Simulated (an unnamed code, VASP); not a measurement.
MoS2 in VASP and in the unnamed code

```xyz
6
Lattice="3.0786 0.0000 0.0000 -1.5393 2.6661 0.0000 0.0000 0.0000 12.6988" Properties=species:S:1:pos:R:3 pbc="T T T"
Mo    1.5393    0.8887    3.1747
Mo    0.0000    1.7774    9.5241
S     1.5393    0.8887    7.9425
S     0.0000    1.7774    4.7563
S     1.5393    0.8887   11.1057
S     0.0000    1.7774    1.5931
```

Alike in both runs: task single point; functional PBEsol; k mesh 12 × 12 × 2; occupations gaussian, width 0.02 eV; no spin polarisation.

|  | VASP | unnamed code |
| --- | --- | --- |
| version | VASP 6.6.1 | unnamed code |
| potentials or method | VASP PAW PBE potentials, release 64 (Mo_sv, S) | scalar-relativistic, plane waves, PAW |
| plane-wave cutoff (eV) | 520 | 420 |
| valence electrons in the cell | 52 | 52 |

The unnamed code gave:

```
gap on the k mesh at the Fermi level (eV)                     : 1.08
least direct gap on the mesh (eV)                             : 1.99
pressure (GPa)                                                : 3.9
traceless stress, the component that is largest in VASP (GPa) : -3.95
```

Task: What did VASP give for the same quantities?

Result: gap on the k mesh at the Fermi level (eV): 1.10; least direct gap on the mesh (eV): 2.00; pressure (GPa): 3.9; traceless stress, the component that is largest in VASP (GPa): -4.00.

VASP's potentials were made for PBE, not for PBEsol.

Cost of the runs:

|  | VASP | unnamed code |
| --- | --- | --- |
| wall time | not given | 17 s |
| run on | 1 core | 1 thread |
| processor | Intel Xeon Platinum 8488C (Sapphire Rapids) | Arm Neoverse V1 |
| launch command | `mpirun -np 1 vasp_std > vasp.out` | `dft run input.yaml --threads 1 --pin off --max-ram 2560MiB --backend cpu --events-out ev --progress --plain --runs-dir out` |

Each run was timed once on a shared host, so it is rough. A run may also have computed things that aren't shown. The unnamed code was a development build.
